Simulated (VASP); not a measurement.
CaZn, 2 atoms in the cell. Symmetry: R3m, No. 160, trigonal system. Conventional cell: a = 5.160 Å, b = 5.160 Å, c = 6.320 Å, α = 90.00°, β = 90.00°, γ = 120.00°. Within 3.8 Å of Ca (site symmetry 3m) lie 8 Zn at 2.91 to 3.41 Å and 6 Ca at 3.65 Å. Zn (site symmetry 3m) has 8 Ca at 2.91 to 3.41 Å and 6 Zn at 3.65 Å within 3.8 Å.  This cell differs from its parent crystal: all Ca atoms moved -0.250 Å, as atom 1 towards its neighbour atom 2 (Zn) at 3.160 Å.

- Program: VASP 6.6.1
- Task: single point
- Functional: PBEsol
- Potentials or basis: VASP PAW PBE potentials, release 64 (Ca_sv, Zn)
- Cutoff: 520 eV
- k mesh: 14 × 14 × 14
- Occupations: gaussian, width 0.15 eV
- Spin: no spin polarisation
- Dipole correction: no
- Further INCAR settings: ALGO = Normal; EDIFF = 1e-06; NBANDS = 18

Potentials or basis: VASP PAW PBE potentials, release 64 (Ca_sv, Zn).

Command:

```bash
$ cat potpaw_PBE.64/Ca_sv/POTCAR potpaw_PBE.64/Zn/POTCAR > POTCAR
$ mpirun -np 1 vasp_std > vasp.out
```

Hardware: 1 thread of AMD EPYC 9R45 96-Core Processor (Zen 5), on a shared host.

Question: How long does it take, and how much memory?

Answer: Wall time 100 s on 1 thread of AMD EPYC 9R45 96-Core Processor (Zen 5), on a shared host, peak memory 0.34 GiB. Counts: scf iterations 12, k points 288.
